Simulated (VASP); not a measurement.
Write the native input for VASP 6.6.1 that does the following.

| Property | Result |
| --- | --- |
| Task | single point |
| Functional | PBE |
| Potentials or basis | VASP PAW PBE potentials, release 64 (Cu, Cl) |
| Cutoff | 600 eV |
| k mesh | 3 × 3 × 3 |
| Occupations | gaussian, width 0.1 eV |
| Spin | no spin polarisation |
| Dipole correction | no |
| Further INCAR settings | ALGO = Normal; EDIFF = 1e-06; NBANDS = 16 |

The structure of CuCl lies in POSCAR:

```
CuCl
1.0
    1.9052976451      1.1000241083      3.0543332198
   -1.9052976451      1.1000241083      3.0543332198
    0.0000000000     -2.2000482165      3.0543332198
Cu Cl
1 1
Direct
    0.0113060300      0.0113060300      0.0113060300
    0.7556926400      0.7556926400      0.7556926400
```

One way to write it, as run:

INCAR

```
SYSTEM = CuCl
PREC = Accurate
ENCUT = 600
EDIFF = 1E-6
ISMEAR = 0
SIGMA = 0.1
LREAL = .FALSE.
LASPH = .TRUE.
NELM = 120
ALGO = Normal
ISIF = 2
LWAVE = .FALSE.
LCHARG = .FALSE.
GGA = PE
NBANDS = 16
GGA_COMPAT = .FALSE.
```

KPOINTS

```
Automatic mesh
0
G
  3 3 3
  0 0 0
```

Potentials or basis: VASP PAW PBE potentials, release 64 (Cu, Cl).

Launch:

```sh
$ cat potpaw_PBE.64/Cu/POTCAR potpaw_PBE.64/Cl/POTCAR > POTCAR
$ mpirun -np 1 vasp_std > vasp.out
```

It gave:

```yaml
Pressure: 2.9 GPa
Largest_force: 0.012 eV/Å
Band_gap_on_the_k_mesh: 0.58 eV, direct
```

Caveat: the k points lie up to 0.67 Å⁻¹ apart.

Run time: 17 s on 1 thread of Intel Xeon 8259CL (shared host), peak memory 0.16 GiB.
